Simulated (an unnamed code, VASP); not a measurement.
## MnSb: VASP beside the unnamed code

```
Sb Mn
1.0
     4.15000    0.00000    0.00000
    -2.07500    3.59401    0.00000
     0.00000    0.00000    5.78000
Sb Mn
2 2
Direct
  0.66667 0.33333 0.75000
  0.33333 0.66667 0.25000
  0.00000 0.00000 0.50000
  0.00000 0.00000 0.00000
```

Alike in both runs: task relaxation of cell and atoms; functional LDA; k mesh 7 × 7 × 5; occupations fermi-dirac, width 0.05 eV; collinear spin; Hubbard terms Mn d U = 7.0 eV.

|  | VASP | unnamed code |
| --- | --- | --- |
| version | VASP 6.6.1 | unnamed code |
| potentials or method | VASP PAW LDA potentials, release 64 (Sb, Mn_pv) | unnamed-code PAW |
| plane-wave cutoff (eV) | 600 | 420 |
| valence electrons in the cell | 36 | 60 |

```tsv
	VASP	unnamed code	unnamed code less VASP
net moment per atom (μB)	2.09	2.10	+0.012
size of the moment on the site where the two differ most (μB)	0.23	0.26	+0.033
relaxed volume (Å³/atom)	23.25	23.59	+0.344
relaxed length of the cell vector where the two differ most in proportion (Å)	4.203	4.234	+0.0316
```

LDA's correlation is that of Perdew and Zunger in VASP and of Perdew and Wang (1992) in the unnamed code. Site moments also hang on the region over which each program counts them. The programs project onto different local orbitals, so the same U acts differently, and such runs can settle in different states. VASP's potentials hold 36 valence electrons a cell and the unnamed code's 60, so a difference there can come from the potentials and not from the codes.

Spin-orbit coupling is off throughout. Noted on the unnamed code's run: the magnetic or orbital state may not be the lowest; the plane-wave basis is chosen anew once the cell has moved, so the energies of steps on either side of that aren't comparable.

Cost of the runs:

- unnamed code: 40 s of wall time on 2 threads of an Arm Neoverse V1, started by `dft run input.yaml --threads 2 --pin off --max-ram 5120MiB --backend cpu --events-out ev --progress --plain --runs-dir out`.

Each run was timed once on a host shared with other jobs, which can slow it. The unnamed code's time covers its whole relaxation, of 6 steps. The unnamed code was a development build. These times show the scale of the cost.
